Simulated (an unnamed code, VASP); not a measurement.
One calculation of LaPPd3, two programs

```
CELL_PARAMETERS angstrom
-4.55706 4.55706 4.55706
4.55706 -4.55706 4.55706
4.55706 4.55706 -4.55706
ATOMIC_POSITIONS crystal
La 0.00000 0.00000 0.00000
La 0.00000 0.50000 0.50000
La 0.50000 0.00000 0.50000
La 0.50000 0.50000 0.00000
Pd 0.31704 0.31704 0.54009
Pd 0.68296 0.22305 0.00000
Pd 0.77695 0.77695 0.45991
Pd 0.22305 0.68296 0.00000
Pd 0.54009 0.31704 0.31704
Pd 0.00000 0.68296 0.22305
Pd 0.45991 0.77695 0.77695
Pd 0.00000 0.22305 0.68296
Pd 0.31704 0.54009 0.31704
Pd 0.22305 0.00000 0.68296
Pd 0.77695 0.45991 0.77695
Pd 0.68296 0.00000 0.22305
P 0.62023 0.62023 0.62023
P 0.37977 0.00000 0.00000
P 0.00000 0.00000 0.37977
P 0.00000 0.37977 0.00000
```

Alike in both runs: task relaxation of cell and atoms; functional LDA; k mesh 6 × 6 × 6; occupations gaussian, width 0.1 eV; no spin polarisation.

```csv
,VASP,unnamed code
version,VASP 6.6.1,unnamed code
potentials or method,"VASP PAW LDA potentials, release 64 (La, Pd, P)","scalar-relativistic, plane waves, PAW"
plane-wave cutoff (eV),600,420
valence electrons in the cell,184,280
```

```tsv
	VASP	unnamed code	unnamed code less VASP
relaxed volume (Å³/atom)	17.65	17.62	-0.026
relaxed length of the cell vector where the two differ most in proportion (Å)	7.711	7.707	-0.0038
```

LDA's correlation is that of Perdew and Zunger in VASP and of Perdew and Wang (1992) in the unnamed code. VASP's potentials hold 184 valence electrons a cell and the unnamed code's 280, so a difference there can come from the potentials and not from the codes.

Spin-orbit coupling is off throughout.

Time and hardware:

|  | VASP | unnamed code |
| --- | --- | --- |
| wall time | not given | 229 s |
| run on | 1 MPI rank | 8 threads |
| processor | AMD EPYC 7R13 (Zen 3) | Intel Xeon at 2.5 GHz (Skylake/Cascade Lake) |
| GPUs | 1 NVIDIA H100 GPU | none |
| launch command | `mpirun -np 1 vasp_std > vasp.out` | `dft run input.yaml --threads 8 --pin off --max-ram 22528MiB --backend cpu --events-out ev --progress --plain --runs-dir out` |

Each time is that of a single run on a host shared with other jobs, which can slow it. The unnamed code's time covers its whole relaxation, of 8 steps. The unnamed code was a development build. These times show the scale of the cost.
